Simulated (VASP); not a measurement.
Here is a VASP 6.6.1 calculation.

Contents of POSCAR:

```
TlZn2Se6
1.0
    0.0000000000      5.4286200000      0.0000000000
    3.9486650000      0.0000000000      0.0000000000
    1.9743320000      2.7143100000    -10.5817210000
Zn Tl Se
2 1 6
Direct
    0.3210600000      0.8210600000      0.3578800000
    0.6789400000      0.1789400000      0.6421200000
    0.0000000000      0.0000000000      0.0000000000
    0.2259600000      0.2259600000      0.5480800000
    0.7740400000      0.7740400000      0.4519200000
    0.6394900000      0.3959900000      0.2080200000
    0.1524900000      0.3959900000      0.2080200000
    0.3605100000      0.6040100000      0.7919800000
    0.8475100000      0.6040100000      0.7919800000
```

INCAR.step1

```
SYSTEM = TlZn2Se6
PREC     = Accurate       ! precision mode
ENCUT    = 520            ! plane-wave cutoff, eV
EDIFF    = 1E-5           ! SCF threshold, eV
ISMEAR   = 0              ! smearing method
SIGMA    = 0.0654         ! smearing width, eV
LREAL    = .FALSE.        ! projectors in reciprocal space
LASPH    = .TRUE.         ! aspherical terms in the spheres
NELM     = 80             ! most SCF steps
ALGO     = Normal         ! electronic algorithm
ISIF     = 2              ! what is computed and relaxed
LWAVE    = .TRUE.         ! write WAVECAR
LCHARG   = .FALSE.        ! write CHGCAR
GGA      = PE             ! functional
NELECT   = 72.0         
NBANDS   = 46             ! bands
KPAR     = 4
```

File INCAR.step2:

```
SYSTEM = TlZn2Se6
PREC     = Accurate       ! precision mode
ENCUT    = 520            ! plane-wave cutoff, eV
EDIFF    = 1E-7           ! SCF threshold, eV
ISMEAR   = 0              ! smearing method
SIGMA    = 0.0654         ! smearing width, eV
LREAL    = .FALSE.        ! projectors in reciprocal space
LASPH    = .TRUE.         ! aspherical terms in the spheres
NELM     = 80             ! most SCF steps
ALGO     = Normal         ! electronic algorithm
ISIF     = 2              ! what is computed and relaxed
LWAVE    = .FALSE.        ! write WAVECAR
LCHARG   = .FALSE.        ! write CHGCAR
GGA      = PE             ! functional
LHFCALC  = .TRUE.         ! exact exchange
AEXX     = 0.25           ! exact-exchange fraction
PRECFOCK = Fast         
ISTART   = 1            
NELECT   = 72.0         
NBANDS   = 46             ! bands
KPAR     = 4
```

The input KPOINTS:

```
regular mesh
0
G
  3 3 3
  0 0 0
```

Potentials or basis: VASP PAW PBE potentials, release 64 (Zn, Tl_d, Se).

Run with:

```bash
$ cat potpaw_PBE.64/Zn/POTCAR potpaw_PBE.64/Tl_d/POTCAR potpaw_PBE.64/Se/POTCAR > POTCAR
$ cp INCAR.step1 INCAR
$ mpirun -np 4 vasp_std > vasp.out
$ cp INCAR.step2 INCAR
$ mpirun -np 4 vasp_std > vasp.out
```

**Question.** Estimate the largest force.

**Answer.** 0.865 eV/Å.

Forces on the atoms (eV/Å):
```
Zn   0.000  0.000 -0.542
Zn   0.000  0.000  0.542
Tl   0.000  0.000  0.000
Se   0.000  0.000  0.865
Se   0.000  0.000 -0.865
Se   0.000 -0.848  0.171
Se   0.000  0.848  0.171
Se   0.000  0.848 -0.171
Se   0.000 -0.848 -0.171
```

Caveat: the k points lie up to 0.54 Å⁻¹ apart, too coarse for converged energies and pressures of a metal; the cell carries a net charge on a neutralising background, which shifts energy and pressure; the PAW data sets were made with another functional, which shifts forces and pressure a little.

The PBE0 single point behind this (9 atoms in its input) took 21 min of wall time on 4 MPI ranks of AMD EPYC 7R13 (Zen 3). The host was shared with other jobs, which can slow a run.
